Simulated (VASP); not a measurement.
# Cr (Im-3m) in VASP: further runs

Cr is run at these levels: PBE; tasks: single point.

All numbers are computed with VASP 6.6.1; they aren't measurements. Logs are shortened: lines on timing, memory, paths and dates and some standing lists are left out, and cuts for length are marked.

### 1 The cell of the first run

Symmetry: Im-3m, No. 229, cubic system. Conventional cell: a = 2.872 Å, b = 2.872 Å, c = 2.872 Å, α = 90.00°, β = 90.00°, γ = 90.00°. Within 3.3 Å of Cr (site symmetry m-3m) lie 14 Cr at 2.49 to 2.87 Å.

### 2 Single point, PBE, collinear spin, antiferromagnetic start (11.84 Å³/atom)

Input file INCAR:

```
SYSTEM = Cr
  ALGO = Normal
  EDIFF = 1E-6
  ENCUT = 520
  GGA = PE
  ISIF = 2
  ISMEAR = 0
  ISPIN = 2
  LASPH = .True.
  LCHARG = .True.
  LELF = .True.
  LMAXMIX = 4
  LORBIT = 11
  LREAL = .False.
  LVHAR = .True.
  LWAVE = .False.
  MAGMOM = 0.98 -0.98
  NBANDS = 23
  NELM = 150
  PREC = Accurate
  SIGMA = 0.05
```

Input file KPOINTS:

```
k-points
0
Gamma
  20 20 10
  0 0 0
```

Input file POSCAR:

```
Cr
1.0
    0.0000000000      2.8719732733      0.0000000000
    2.8719732733      0.0000000000      0.0000000000
    2.8719732733      2.8719732733     -2.8719732733
Cr
2
Direct
    0.0000000000      0.0000000000      0.0000000000
    0.0000000000      0.0000000000      0.5000000000
```

Potentials or basis: VASP PAW PBE potentials, release 64 (Cr_pv).

Command:

```console
cat potpaw_PBE.64/Cr_pv/POTCAR > POTCAR
mpirun -np 1 vasp_std > vasp.out
```

OUTCAR:

```text
SYSTEM = Cr
   EDIFF = 1E-6
   ENCUT = 520
   GGA = PE
   ISIF = 2
   ISMEAR = 0
   ISPIN = 2
   LASPH = .True.
   LORBIT = 11
   LREAL = .False.
   NELM = 150
   PREC = Accurate

 ion  position               nearest neighbor table
   1  0.000  0.000  0.000-   2 2.49   2 2.49   2 2.49   2 2.49   2 2.49   2 2.49   2 2.49   2 2.49

   2  0.000  0.000  0.500-   1 2.49   1 2.49   1 2.49   1 2.49   1 2.49   1 2.49   1 2.49   1 2.49

  LATTYP: Found a simple cubic cell.
 ALAT       =     2.8719732733

  Lattice vectors:

 A1 = (   0.0000000000,   2.8719732733,   0.0000000000)
 A2 = (   2.8719732733,   0.0000000000,   0.0000000000)
 A3 = (   0.0000000000,   0.0000000000,  -2.8719732733)

Analysis of symmetry for initial positions (statically):
=====================================================================
 Subroutine PRICEL returns following result:

  LATTYP: Found a body centered cubic cell.
 ALAT       =     2.8719732733

  Lattice vectors:

 A1 = (  -1.4359866366,  -1.4359866367,  -1.4359866367)
 A2 = (  -1.4359866367,   1.4359866367,   1.4359866367)
 A3 = (   1.4359866367,   1.4359866367,  -1.4359866367)

   2 primitive cells build up your supercell.

 Routine SETGRP: Setting up the symmetry group for a
 simple cubic supercell.

 Subroutine GETGRP returns: Found 48 space group operations
 (whereof 48 operations were pure point group operations)
 out of a pool of 48 trial point group operations.

The static configuration has the point symmetry O_h .

Analysis of symmetry for dynamics (positions and initial velocities):
=====================================================================
 Subroutine PRICEL returns following result:

  LATTYP: Found a body centered cubic cell.
 ALAT       =     2.8719732733

  Lattice vectors:

 A1 = (  -1.4359866366,  -1.4359866367,  -1.4359866367)
 A2 = (  -1.4359866367,   1.4359866367,   1.4359866367)
 A3 = (   1.4359866367,   1.4359866367,  -1.4359866367)

   2 primitive cells build up your supercell.

 Routine SETGRP: Setting up the symmetry group for a
 simple cubic supercell.

 Subroutine GETGRP returns: Found 48 space group operations
 (whereof 48 operations were pure point group operations)
 out of a pool of 48 trial point group operations.

The dynamic configuration has the point symmetry O_h .

Analysis of structural, dynamic, and magnetic symmetry:
=====================================================================
 Subroutine PRICEL returns following result:

  LATTYP: Found a body centered cubic cell.
 ALAT       =     2.8719732733

  Lattice vectors:

 A1 = (  -1.4359866366,  -1.4359866367,  -1.4359866367)
 A2 = (  -1.4359866367,   1.4359866367,   1.4359866367)
 A3 = (   1.4359866367,   1.4359866367,  -1.4359866367)

   2 primitive cells build up your supercell.

 Routine SETGRP: Setting up the symmetry group for a
 simple cubic supercell.

 Subroutine GETGRP returns: Found 48 space group operations
 (whereof 48 operations were pure point group operations)
 out of a pool of 48 trial point group operations.

The overall configuration has the point symmetry O_h .

 Subroutine INISYM returns: Found 48 space group operations
 (whereof 48 operations are pure point group operations),
 and found     2 'primitive' translations

----------------------------------------------------------------------------------------

                                     Primitive cell

  volume of cell :      11.8443

  direct lattice vectors                    reciprocal lattice vectors
    -1.435986637 -1.435986637 -1.435986637    -0.348192655  0.000000000 -0.348192655
    -1.435986637  1.435986637  1.435986637    -0.348192655  0.348192655 -0.000000000
     1.435986637  1.435986637 -1.435986637     0.000000000  0.348192655 -0.348192655

  length of vectors
     2.487201814  2.487201814  2.487201814     0.492418775  0.492418775  0.492418775

  position of ions in fractional coordinates (direct lattice)
     0.000000000  0.000000000  0.000000000

  ion indices of the primitive-cell ions
   primitive index   ion index
                 1           1

----------------------------------------------------------------------------------------

 KPOINTS: k-points

Automatic generation of k-mesh.
 Grid dimensions read from file:
 generate k-points for:   20   20   10

 Generating k-lattice:

  Cartesian coordinates                     Fractional coordinates (reciprocal lattice)
     0.000000000  0.017409633  0.017409633     0.050000000  0.000000000  0.000000000
     0.017409633  0.000000000  0.017409633     0.000000000  0.050000000  0.000000000
     0.000000000  0.000000000 -0.034819266     0.000000000  0.000000000  0.100000000

  Length of vectors
     0.024620939  0.024620939  0.034819266

  Shift w.r.t. Gamma in fractional coordinates (k-lattice)
     0.000000000  0.000000000  0.000000000

 Subroutine IBZKPT returns following result:
 ===========================================

 Found    146 irreducible k-points:

 Following reciprocal coordinates:
            Coordinates               Weight
  0.000000  0.000000  0.000000      1.000000
  0.050000  0.000000  0.000000     12.000000
  0.100000  0.000000  0.000000     12.000000
  0.150000  0.000000  0.000000     12.000000
  0.200000  0.000000  0.000000     12.000000
  0.250000  0.000000  0.000000     12.000000
[... 16 lines left out ...]
  0.200000  0.100000 -0.000000     48.000000
  0.250000  0.100000  0.000000     48.000000
 [... further k-points ...]
   k-points           NKPTS =    146   k-points in BZ     NKDIM =    146   number of bands    NBANDS=     23
   number of dos      NEDOS =    301   number of ions     NIONS =      2
   total plane-waves  NPLWV =  23040
   dimension x,y,z NGX =    24 NGY =   24 NGZ =   40
   dimension x,y,z NGXF=    48 NGYF=   48 NGZF=   80
   ions per type =               2
   NGX,Y,Z   is equivalent  to a cutoff of  13.89, 13.89, 13.37 a.u.
   NGXF,Y,Z  is equivalent  to a cutoff of  27.79, 27.79, 26.74 a.u.
 SYSTEM =  Cr
   PREC   = accura    normal or accurate (medium, high low for compatibility)
   ISTART =      0    job   : 0-new  1-cont  2-samecut
   ICHARG =      2    charge: 1-file 2-atom 10-const
   ISPIN  =      2    spin polarized calculation?
   LNONCOLLINEAR =      F non collinear calculations
   LSORBIT =      F    spin-orbit coupling
   LASPH  =      T    aspherical Exc in radial PAW
   ENCUT  =  520.0 eV  38.22 Ry    6.18 a.u.   5.34  5.34  9.25*2*pi/ulx,y,z
   NELM   =    150;   NELMIN=  2; NELMDL= -5     # of ELM steps
   EDIFF  = 0.1E-05   stopping-criterion for ELM
   LREAL  =      F    real-space projection
   EDIFFG = 0.1E-04   stopping-criterion for IOM
   NSW    =      0    number of steps for IOM
   IBRION =     -1    ionic relax: 0-MD 1-quasi-New 2-CG
   NFREE  =      0    steps in history (QN), initial steepest desc. (CG)
   ISIF   =      2    stress and relaxation
   ISYM   =      2    0-nonsym 1-usesym 2-fastsym
   POTIM  = 0.5000    time-step for ionic-motion
   TEBEG  =    0.0;   TEEND  =   0.0 temperature during run
   PSTRESS=    0.0 pullay stress
   NELECT =      24.0000    total number of electrons
   NUPDOWN=      -1.0000    fix difference up-down
   EMIN   =  10.00;   EMAX   =-10.00  energy-range for DOS
   EFERMI =   0.00;   METHOD = LEGACY
   ISMEAR =     0;   SIGMA  =   0.05  broadening in eV -4-tet -1-fermi 0-gaus
   EFERMI_NEDOS =   21; number of points for ismear=-14 and -15
   IALGO  =     38    algorithm
   IMIX   =      4    mixing-type and parameters
     AMIX     =   0.40;   BMIX     =  1.00
     AMIX_MAG =   1.60;   BMIX_MAG =  1.00
  volume/ion in A,a.u.               =      11.84        79.93
  Fermi-wavevector in a.u.,A,eV,Ry     =   1.644239  3.107160 36.783632  2.703521
  Thomas-Fermi vector in A             =   2.734238
   LORBIT       =     11    0 simple, 1 ext, 2 COOP (PROOUT), +10 PAW based schemes
   GGA     = PE    functional components
   LHFCALC =     F    Hartree Fock is set to
   AEXX    =    0.0000 exact exchange contribution
   IVDW    =     0    specifies the selected vdW correction
   LEPSILON=     F    determine dielectric tensor
   LRPA    =     F    only Hartree local field effects (RPA)
 spin polarized calculation
 Gauss-broadening in eV      SIGMA  =   0.05
  energy-cutoff  :      520.00
  volume of cell :       23.69
 maximum number of plane-waves:       656
 NGX is ok and might be reduce to    24

 number of electron      24.0000002 magnetization      -0.0000000

 number of electron      24.0000002 magnetization       0.0000000

 Free energy of the ion-electron system (eV)
  ---------------------------------------------------
  ext. energy  EPLUGINS =         0.00000000
  ---------------------------------------------------
  free energy    TOTEN  =       -19.06155794 eV

  energy without entropy =      -19.06051962  energy(sigma->0) =      -19.06103878

 E-fermi :  10.6152     XC(G=0): -13.5083

 val. band max:       10.6139972819   @ k =   0.4000   0.1000   0.0000
 cond. band min:      10.6269152283   @ k =   0.4500   0.1000   0.0000
 fundamental gap:      0.0129179464
 Fermi energy:        10.6151657458

 spin component 1

 k-point     1 :       0.0000    0.0000    0.0000
  band No.  band energies     occupation
      1     -32.9601      1.00000
      2     -32.9601      1.00000
      3     -32.9601      1.00000
      4     -31.6540      1.00000
      5     -31.6540      1.00000
      6     -31.6540      1.00000
[... 613 lines left out ...]
     22      24.8570      0.00000
     23      25.4405      0.00000

 [... further k-points ...]

 spin component 2

 k-point     1 :       0.0000    0.0000    0.0000
  band No.  band energies     occupation
      1     -32.9601      1.00000
      2     -32.9601      1.00000
      3     -32.9601      1.00000
      4     -31.6540      1.00000
      5     -31.6540      1.00000
      6     -31.6540      1.00000
[... 613 lines left out ...]
     22      24.8570      0.00000
     23      25.4405      0.00000

 [... further k-points ...]
[... 5 lines left out ...]
  --------------------------------------------------------------------------------------
  -------------------------------------------------------------------------------------
  Total       -0.1552772     -0.1552772     -0.1552772      0.0000000     -0.0000000      0.0000000
  in kB      -10.5021258    -10.5021258    -10.5021258      0.0000000     -0.0000000      0.0000000
  external PRESSURE =     -10.5021258 kB  Pullay stress =       0.0000000 kB

 VOLUME and BASIS-vectors are now :
 -----------------------------------------------------------------------------
  energy-cutoff  :      520.00
  volume of cell :       23.69
      direct lattice vectors                 reciprocal lattice vectors
     0.000000000  2.871973273  0.000000000     0.000000000  0.348192655  0.348192655
     2.871973273  0.000000000  0.000000000     0.348192655  0.000000000  0.348192655
     2.871973273  2.871973273 -2.871973273     0.000000000  0.000000000 -0.348192655

 POSITION                                       TOTAL-FORCE (eV/Angst)
 -----------------------------------------------------------------------------------
      0.00000      0.00000      0.00000        -0.000000     -0.000000      0.000000
      1.43599      1.43599     -1.43599         0.000000      0.000000     -0.000000
 -----------------------------------------------------------------------------------
    total drift:                               -0.000000     -0.000000      0.000000

  FREE ENERGIE OF THE ION-ELECTRON SYSTEM (eV)
  ---------------------------------------------------
  free  energy   TOTEN  =       -19.0615579436 eV

  energy  without entropy=      -19.0605196235  energy(sigma->0) =      -19.06103878

 total charge

# of ion       s       p       d       tot
------------------------------------------
    1        0.431   6.388   4.188  11.008
    2        0.431   6.388   4.188  11.008
--------------------------------------------------
tot          0.862  12.777   8.376  22.015

 magnetization (x)

# of ion       s       p       d       tot
------------------------------------------
    1        0.015   0.009   1.144   1.168
    2       -0.015  -0.009  -1.144  -1.168
--------------------------------------------------
tot          0.000   0.000  -0.000  -0.000
```

Wall time 4.7 min (1 thread of Intel Xeon Platinum 8375C at 2.90GHz (Ice Lake), shared host); peak memory 0.25 GiB.

What came out:

| Property | Result |
| --- | --- |
| Free energy | -19.0616 eV |
| Pressure | -1.1 GPa |
| Band gap on the k mesh | zero (filled and empty bands overlap) |
| Net moment | 0.00 μB per cell |
| Site moments | Cr +1.17, -1.17 μB |
| Valence electrons inside the program's atomic spheres | Cr 11.01 |

Levels at points of the mesh, in eV from the Fermi level:
Spin up:
```
           k point  band 9  band 10  band 11  band 12  band 13  band 14  band 15  band 16
(0.00, 0.00, 0.00)   -4.13    -0.89    -0.89    -0.89     1.24     1.24     2.59     2.59
(0.50, 0.00, 0.00)   -2.35    -2.35     1.06     1.07     1.07     1.09     1.35     2.02
(0.00, 0.00, 0.50)   -2.05    -1.25    -0.83    -0.83     0.16     0.23     0.23     1.37
(0.50, 0.50, 0.50)   -2.57    -1.84    -1.84    -1.84     1.12     1.12     2.08     2.08
```
Spin down:
| k point | band 9 | band 10 | band 11 | band 12 | band 13 | band 14 | band 15 | band 16 |
| --- | --- | --- | --- | --- | --- | --- | --- | --- |
| (0.00, 0.00, 0.00) | -4.13 | -0.89 | -0.89 | -0.89 | 1.24 | 1.24 | 2.59 | 2.59 |
| (0.50, 0.00, 0.00) | -2.35 | -2.35 | 1.06 | 1.07 | 1.07 | 1.09 | 1.35 | 2.02 |
| (0.00, 0.00, 0.50) | -2.05 | -1.25 | -0.83 | -0.83 | 0.16 | 0.23 | 0.23 | 1.37 |
| (0.50, 0.50, 0.50) | -2.57 | -1.84 | -1.84 | -1.84 | 1.12 | 1.12 | 2.08 | 2.08 |

Caveat: an empty level that is flat over the whole mesh can mark a ghost state of the potentials, or a narrow d or f band.

### 3 Single point, PBE

This run uses another cell than the first one: it holds 1 atom, not 2.

Input file INCAR:

```
SYSTEM = Cr
PREC = Accurate
ENCUT = 520
EDIFF = 1E-6
ISMEAR = 0
SIGMA = 0.05
LREAL = .False.
LASPH = .True.
NELM = 100
ALGO = Fast
ISIF = 2
LWAVE = .False.
LCHARG = .False.
GGA = PE
NBANDS = 12
```

Input file KPOINTS:

```
Automatic mesh
0
Gamma
  20 20 20
  0 0 0
```

Input file POSCAR:

```
Cr
1.0
   -1.4238017299      1.4238017299      1.4238017299
    1.4238017299     -1.4238017299      1.4238017299
    1.4238017299      1.4238017299     -1.4238017299
Cr
1
Direct
    0.0000000000      0.0000000000      0.0000000000
```

Potentials or basis: VASP PAW PBE potentials, release 64 (Cr_pv).

Command:

```console
cat potpaw_PBE.64/Cr_pv/POTCAR > POTCAR
mpirun -np 1 vasp_std > vasp.out
```

It took 20 s on 1 thread of AMD EPYC 7R13 (Zen 3), shared host; peak memory 0.11 GiB.

It converged, with:

```
Free energy            : -9.5174 eV
Pressure               : -0.3 GPa
Band gap on the k mesh : zero (bands 6 and 7 overlap by 3.36 eV)
```

Levels at points of the mesh, in eV from the Fermi level:
| k point | band 2 | band 3 | band 4 | band 5 | band 6 | band 7 | band 8 | band 9 | band 10 | band 11 |
| --- | --- | --- | --- | --- | --- | --- | --- | --- | --- | --- |
| (0.00, 0.00, 0.00) | -42.74 | -42.74 | -7.88 | -0.93 | -0.93 | -0.93 | 1.13 | 1.13 | 7.09 | 22.29 |
| (0.50, 0.00, 0.00) | -43.03 | -42.75 | -4.45 | -2.48 | 1.10 | 1.12 | 1.47 | 2.82 | 7.08 | 9.91 |
| (0.50, 0.50, 0.50) | -43.37 | -43.37 | -4.33 | -4.33 | 2.43 | 2.43 | 2.43 | 7.09 | 10.60 | 10.60 |

Caveat: an empty level that is flat over the whole mesh can mark a ghost state of the potentials, or a narrow d or f band; the run has no spin polarisation. Spin polarisation is off, so any magnetic state and its effect on volume and gap are missing.

### 4 Single point, PBE, collinear spin (11.30 Å³/atom)

Input file INCAR:

```
SYSTEM = Cr
ALGO = Normal
EDIFF = 1E-6
ENCUT = 520
GGA = PE
ISIF = 2
ISMEAR = 0
ISPIN = 2
LASPH = .TRUE.
LCHARG = .TRUE.
LELF = .TRUE.
LMAXMIX = 4
LORBIT = 11
LREAL = .FALSE.
LVHAR = .TRUE.
LWAVE = .FALSE.
MAGMOM = 0.05
NBANDS = 16
NELM = 150
PREC = Accurate
SIGMA = 0.05
```

Input file KPOINTS:

```
k-points
0
G
  20 20 20
  0 0 0
```

Input file POSCAR:

```
Cr
1.0
   -1.4134976531      1.4134976531      1.4134976531
    1.4134976531     -1.4134976531      1.4134976531
    1.4134976531      1.4134976531     -1.4134976531
Cr
1
Direct
    0.0000000000      0.0000000000      0.0000000000
```

Command:

```console
cat potpaw_PBE.64/Cr_pv/POTCAR > POTCAR
mpirun -np 1 vasp_std > vasp.out
```

Run time: 48 s. Hardware: 1 thread of AMD EPYC 7R13 (Zen 3), shared host; peak memory 0.15 GiB.

It converged, with:

| Property | Result |
| --- | --- |
| Free energy | -9.5135 eV |
| Pressure | 5.4 GPa |
| Band gap on the k mesh | zero (filled and empty bands overlap) |
| Net moment | 0.00 μB per cell |
| Valence electrons inside the program's atomic spheres | Cr 11.11 |

Levels at points of the mesh, in eV from the Fermi level:
Spin up:
| k point | band 2 | band 3 | band 4 | band 5 | band 6 | band 7 | band 8 | band 9 | band 10 | band 11 |
| --- | --- | --- | --- | --- | --- | --- | --- | --- | --- | --- |
| (0.00, 0.00, 0.00) | -42.71 | -42.71 | -7.96 | -0.96 | -0.96 | -0.96 | 1.16 | 1.16 | 7.10 | 22.46 |
| (0.50, 0.00, 0.00) | -43.02 | -42.72 | -4.56 | -2.55 | 1.15 | 1.16 | 1.51 | 2.91 | 7.10 | 10.17 |
| (0.50, 0.50, 0.50) | -43.39 | -43.39 | -4.47 | -4.47 | 2.50 | 2.50 | 2.50 | 7.10 | 10.80 | 10.80 |
Spin down:
```tsv
k point	band 3	band 4	band 5	band 6	band 7	band 8	band 9	band 10
(0.00, 0.00, 0.00)	-42.71	-7.96	-0.96	-0.96	-0.96	1.16	1.16	7.10
(0.50, 0.00, 0.00)	-42.72	-4.56	-2.55	1.15	1.16	1.51	2.91	7.10
(0.50, 0.50, 0.50)	-43.39	-4.47	-4.47	2.50	2.50	2.50	7.10	10.80
```

Caveat: the cell stands under pressure.

### 5 Summary

| spin | cell | k mesh | gap on the mesh (eV) | pressure (GPa) | moment (μB) |
| --- | --- | --- | --- | --- | --- |
| collinear, antiferromagnetic start | a = 2.872, b = 2.872, c = 4.974 Å, angles 54.7, 54.7, 90.0°, 2 atoms, atomic positions A | 20 × 20 × 10 | none | -1.1 | 0.00 |
| off | a = 2.466 Å, angles 109.5°, 1 atom, atomic positions B | 20 × 20 × 20 | none | -0.3 | - |
| collinear | a = 2.448 Å, angles 109.5°, 1 atom, atomic positions B | 20 × 20 × 20 | none | 5.4 | 0.00 |

Alike in all rows: task single point; level PBE; potentials or basis VASP PAW PBE potentials, release 64 (Cr_pv); cutoff (eV) 520; smearing gaussian 0.05 eV.

Caveats: an empty level that is flat over the whole mesh can mark a ghost state of the potentials, or a narrow d or f band (at least some runs); the cell stands under pressure (at least some runs).

Absolute energies hang on the potentials; compare differences alone.
